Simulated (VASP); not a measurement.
Runs of VASP 6.6.1 on Hf2Mg. The structure is that of space group P6/mmm (No. 191), or close to it. The cells are those of the table. 

| task | cell | k mesh | gap on the mesh (eV) | pressure (GPa) | relaxed volume (Å³/atom) |
| --- | --- | --- | --- | --- | --- |
| single point | a = 5.050, b = 5.050, c = 2.977 Å, angles 90.0, 90.0, 120.0°, 3 atoms | 12 × 12 × 16 | none | -0.3 | - |
| single point | a = 4.345, b = 4.345, c = 3.430 Å, angles 90.0, 90.0, 120.0°, 3 atoms | 6 × 6 × 6 | none | (a) | - |
| relaxation of cell and atoms | relaxed from a = 4.345, b = 4.345, c = 3.430 Å, angles 90.0, 90.0, 120.0°, 3 atoms | 6 × 6 × 6 | none | -0.1 | 21.93 |
| single point | a = 5.062, b = 5.062, c = 2.969 Å, angles 90.0, 90.0, 120.0°, 3 atoms | 6 × 6 × 6 | none | -0.2 | - |
| single point | a = 3.870, b = 3.870, c = 4.178 Å, angles 90.0, 90.0, 120.0°, 3 atoms | 6 × 6 × 4 | none | 44.5 | - |
| single point | a = 5.061, b = 5.061, c = 2.938 Å, angles 90.0, 90.0, 120.0°, 3 atoms | 6 × 6 × 4 | none | -0.2 | - |
| single point | a = 5.077, b = 5.077, c = 2.955 Å, angles 90.0, 90.0, 120.0°, 3 atoms | 6 × 6 × 6 | none | -0.3 | - |
| relaxation of cell and atoms | relaxed from a = 3.870, b = 3.870, c = 4.178 Å, angles 90.0, 90.0, 120.0°, 3 atoms | 6 × 6 × 4 | none | 0.0 | 21.67 |

Alike in all rows: level PBE; potentials or basis VASP PAW PBE potentials, release 64 (Mg, Hf_pv); no spin polarisation; cutoff (eV) 600; smearing gaussian 0.1 eV.

Task: Estimate the missing entries.

Result: (a) 21.9.

Caveats: some runs use coarse meshes; spin-orbit coupling is left out, which moves the levels of the heavy elements; the volume moved by over 15 % at a fixed basis, so the end points are rough (at least some runs); the stress differs along the axes, from -10 to 38 GPa (at least some runs).

A k mesh can miss the band edges, and the runs leave out spin-orbit coupling on Hf.

A gap of «none» marks levels without a gap at the run's occupations.

Wall times with 3 atoms in the input: PBE single point (6 runs), 20 s to 1.9 min each; PBE cell relaxation (2 runs), 2.9 to 3.3 min each. They ran on one MPI rank of Intel Xeon (Emerald Rapids) or Intel Xeon 8481C. Launch command: `mpirun -np 1 vasp_std > vasp.out`. This isn't a like-for-like benchmark. The hosts were shared, so the times are rough.
